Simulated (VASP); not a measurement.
# TeWO: single point with PBE

System: TeWO, a slab with vacuum.

```
W O Te
1.0
     3.17296    0.00000    0.00000
    -1.58648    2.74786    0.00000
     0.00000    0.00000   30.64549
W O Te
1 1 1
Cartesian
  0.0000 1.8319 9.2975
  1.5865 0.9160 10.3615
  1.5865 0.9160 7.3410
```

| Item | Value |
| --- | --- |
| Program | VASP 6.6.1 |
| Task | single point |
| Functional | PBE |
| Potentials or basis | VASP PAW PBE potentials, release 64 (W_sv, O, Te) |
| Cutoff | 520 eV |
| k mesh | 12 × 12 × 1 |
| Occupations | fermi-dirac, width 0.02 eV |
| Spin | no spin polarisation |
| Dipole correction | yes |
| Further INCAR settings | ALGO = Normal; EDIFF = 1e-06; NBANDS = 20 |

```json
{
 "Largest force": "0.405 eV/Å",
 "Band gap on the k mesh": "0.73 eV (least direct gap 1.69 eV)"
}
```

Forces on the atoms (eV/Å):
```
W    0.000  0.000  0.045
O    0.000  0.000  0.359
Te   0.000  0.000 -0.405
```

Levels at points of the mesh, in eV from the valence-band top:
| k point | band 9 | band 10 | band 11 | band 12 | band 13 | band 14 | band 15 | band 16 | band 17 | band 18 |
| --- | --- | --- | --- | --- | --- | --- | --- | --- | --- | --- |
| (0.00, 0.00, 0.00) | -5.51 | -4.44 | -1.19 | -1.19 | 0.00 | 2.17 | 2.17 | 2.33 | 3.38 | 3.74 |
| (0.50, 0.00, 0.00) | -5.20 | -4.95 | -3.14 | -1.52 | -1.22 | 0.74 | 2.15 | 2.63 | 3.86 | 4.84 |

Run time: 84 s on 1 thread of Intel(R) Xeon(R) 6975P-C (Granite Rapids), on a shared host, peak memory 0.43 GiB.

Caveat: spin-orbit coupling is left out, which moves the levels of the heavy elements.
